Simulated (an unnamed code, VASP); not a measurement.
## WSe2 in VASP and in the unnamed code

Contents of INCAR:

```
SYSTEM = WSe2
PREC = Accurate
ENCUT = 400
EDIFF = 1E-6
ISMEAR = 0
SIGMA = 0.04
LREAL = .False.
LASPH = .True.
NELM = 120
ALGO = Normal
ISIF = 2
LWAVE = .False.
LCHARG = .False.
LDIPOL = .True.
IDIPOL = 3
DIPOL = 0.5 0.5 0.378
NBANDS = 20
GGA_COMPAT = .False.
NELMDL = -8
```

The input KPOINTS:

```
regular mesh
0
Gamma
  12 12 1
  0 0 0
```

Contents of POSCAR:

```
WSe2
1.0
    3.2604540225      0.0000000000      0.0000000000
   -1.6302270112      2.8236360114      0.0000000000
    0.0000000000      0.0000000000     24.4800000000
Se W
2 1
Direct
    0.6666666667      0.3333333333      0.3101629873
    0.6666666667      0.3333333333      0.4458650861
    0.3333333333      0.6666666667      0.3780747987
```

Input for the unnamed code:

```yaml
crystal:
  lattice:
    - [3.2604540225, 0.0, 0.0]
    - [-1.6302270112, 2.8236360114, 0.0]
    - [0.0, 0.0, 24.48]
  atoms:
    - { symbol: Se, position: [0.6666666667, 0.3333333333, 0.3101629873] }
    - { symbol: W, position: [0.3333333333, 0.6666666667, 0.3780747987] }
    - { symbol: Se, position: [0.6666666667, 0.3333333333, 0.4458650861] }
basis:
  ecutwfc: 420
kpoints:
  mp_grid: { grid: [12, 12, 1] }
hamiltonian:
  xc: lda
  pseudopotentials: { kind: paw, paw: { folder: soft_1 } }
scf:
  occupations: { method: gaussian, width: 0.04 }
  n_extra_bands: 7
  max_iter: 160
output:
  forces: true
  eigenvalues: true
  write_density: true
  write_potential: true
  elf: true
  volumetric_format: npy
efield:
  axis: 3
  dipole_correction: true
```

Alike in both runs: task single point; functional LDA; k mesh 12 × 12 × 1; occupations gaussian, width 0.04 eV; no spin polarisation.

|  | VASP | unnamed code |
| --- | --- | --- |
| version | VASP 6.6.1 | unnamed code |
| potentials or method | VASP PAW LDA potentials, release 64 (Se, W_sv), cutoff 400 eV | scalar-relativistic, plane waves, PAW |
| valence electrons in the cell | 26 | 46 |

```csv
,VASP,unnamed code,unnamed code less VASP
gap on the k mesh at the Fermi level (eV),1.69,1.69,-0.003
least direct gap on the mesh (eV),1.69,1.69,-0.003
rms of the force components (eV/Å),0.043,0.021,-0.0215
```

LDA's correlation is that of Perdew and Zunger in VASP and of Perdew and Wang (1992) in the unnamed code. VASP's potentials hold 26 valence electrons a cell and the unnamed code's 46, so a difference there can come from the potentials and not from the codes. The unnamed code's warnings: xc potential rough in thin density.

Spin-orbit coupling is off throughout.

Run times:

|  | VASP | unnamed code |
| --- | --- | --- |
| wall time | not given | 8.3 s |
| run on | 1 core | 2 threads |
| processor | Intel Xeon Platinum 8259CL (Skylake/Cascade Lake) | Intel Xeon Platinum 8375C (Ice Lake) |
| launch command | `mpirun -np 1 vasp_std > vasp.out` | `dft run input.yaml --threads 2 --pin off --max-ram 5120MiB --backend cpu --events-out ev --progress --plain --runs-dir out` |

Each time is that of a single run on a shared host, so it is rough. A run may also have computed things that aren't shown. The unnamed code was a development build.
